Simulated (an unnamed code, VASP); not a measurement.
TiTe: VASP beside the unnamed code

```
Ti Te
1.0
     5.22502    0.00000    0.00000
    -2.61251    4.52500    0.00000
     0.00000    0.00000    4.71899
Ti Te
2 2
Cartesian
  0.0000 0.0000 1.3555
  0.0000 0.0000 3.3635
  0.0000 3.0167 2.3595
  2.6125 1.5083 2.3595
```

Alike in both runs: functional PBE; k mesh 12 × 12 × 10; occupations gaussian, width 0.1 eV; no spin polarisation.

The unnamed code relaxed the structure, and its values are those at the end. VASP's run is a single point on that final structure, the one shown.

```csv
,VASP,unnamed code
version,VASP 6.6.1,unnamed code
potentials or method,"VASP PAW PBE potentials, release 64 (Ti_sv, Te), cutoff 520 eV","scalar-relativistic, plane waves, PAW"
valence electrons in the cell,36,56
```

VASP gave:

* gap on the k mesh at the Fermi level (eV): none
* pressure (GPa): 0.4
* rms of the force components (eV/Å): 0.178

**Question.** Which values does the unnamed code return?

**Answer.** gap on the k mesh at the Fermi level (eV): none; pressure (GPa): 0.0; rms of the force components (eV/Å): 0.000.

A gap of «none» marks a metal or a gap that the smearing closes. One of these differences is far larger than is usual between the two programs; its cause wasn't traced. VASP's potentials hold 36 valence electrons a cell and the unnamed code's 56, so a difference there can come from the potentials and not from the codes.

Spin-orbit coupling is off throughout.

Cost of the runs:

|  | VASP | unnamed code |
| --- | --- | --- |
| wall time | not given | 122 s |
| run on | 1 core | 1 thread |
| processor | Intel Xeon 6975P-C (Granite Rapids) | Arm Neoverse V1 |
| launch command | `mpirun -np 1 vasp_std > vasp.out` | `dft run input.yaml --threads 1 --pin off --max-ram 2048MiB --backend cpu --events-out ev --progress --plain --runs-dir out` |

Each run was timed once on a shared host, so it is rough. The unnamed code's time covers its whole relaxation, of 5 steps. The unnamed code was a development build.
